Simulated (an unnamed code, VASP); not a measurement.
## PbS: VASP beside the unnamed code

POSCAR

```
PbS
1.0
    0.0000000000      2.6934405028      2.6934405028
    2.6934405028      0.0000000000      2.6934405028
    2.6934405028      2.6934405028      0.0000000000
Pb S
1 1
Direct
    0.0000000000      0.0000000000      0.0000000000
    0.5000000000      0.5000000000      0.5000000000
```

INCAR.step1

```
SYSTEM = PbS
ALGO = Normal
EDIFF = 1E-4
ENCUT = 600
GGA = PE
ISMEAR = -1
LASPH = .TRUE.
LCHARG = .FALSE.
LREAL = .FALSE.
LWAVE = .TRUE.
NELM = 80
PREC = Accurate
SIGMA = 0.05
```

The input INCAR.step2:

```
SYSTEM = PbS
ALGO = Normal
EDIFF = 1E-6
EDIFFG = -0.005
ENCUT = 600
IBRION = 2
ISIF = 3
ISMEAR = -1
ISTART = 1
LASPH = .TRUE.
LCHARG = .FALSE.
LMIXTAU = .TRUE.
LREAL = .FALSE.
LWAVE = .FALSE.
METAGGA = R2SCAN
NELM = 80
NSW = 60
PREC = Accurate
SIGMA = 0.05
```

File KPOINTS:

```
k-points
0
G
  12 12 12
  0 0 0
```

Input for the unnamed code:

```yaml
crystal:
  lattice:
    - [0.0, 2.6934405028, 2.6934405028]
    - [2.6934405028, 0.0, 2.6934405028]
    - [2.6934405028, 2.6934405028, 0.0]
  atoms:
    - { symbol: Pb, position: [0.0, 0.0, 0.0] }
    - { symbol: S, position: [0.5, 0.5, 0.5] }
kpoints:
  mp_grid: { grid: [12, 12, 12] }
scf:
  occupations: { method: fermi_dirac, width: 0.05 }
hamiltonian:
  xc: r2scan
  pseudopotentials: { kind: paw }
output:
  forces: true
  stress: true
relax:
  f_tol: 0.005
  max_steps: 40
  cell: {}
```

Alike in both runs: task relaxation of cell and atoms; functional r2SCAN; k mesh 12 × 12 × 12; occupations fermi-dirac, width 0.05 eV; no spin polarisation.

|  | VASP | unnamed code |
| --- | --- | --- |
| version | VASP 6.6.1 | unnamed code |
| potentials or method | VASP PAW PBE potentials, release 64 (Pb_d, S) | PAW with the unnamed code's default frozen-core files, scalar-relativistic |
| plane-wave cutoff (eV) | 600 | 500 |
| valence electrons in the cell | 20 | 20 |

|  | VASP | unnamed code | unnamed code less VASP |
| --- | --- | --- | --- |
| relaxed volume (Å³/atom) | 26.65 | 26.65 | -0.002 |
| relaxed length of the cell vector where the two differ most in proportion (Å) | 4.224 | 4.224 | -0.0001 |

VASP's potentials were made for PBE, not for r2SCAN.

Spin-orbit coupling is off throughout. Noted on VASP's run: the volume moved by over 15 %.

How long it took:

- unnamed code: 21 s of wall time on 1 thread of an Intel Xeon Platinum 8488C (Sapphire Rapids), started by `dft run input.yaml --threads 1 --pin off --max-ram 2048MiB --backend cpu --events-out ev --progress --plain --runs-dir out`.

Each time is that of a single run on a host shared with other jobs, which can slow it. The unnamed code's time covers its whole relaxation, of 6 steps. The unnamed code was a development build. These times show the scale of the cost.
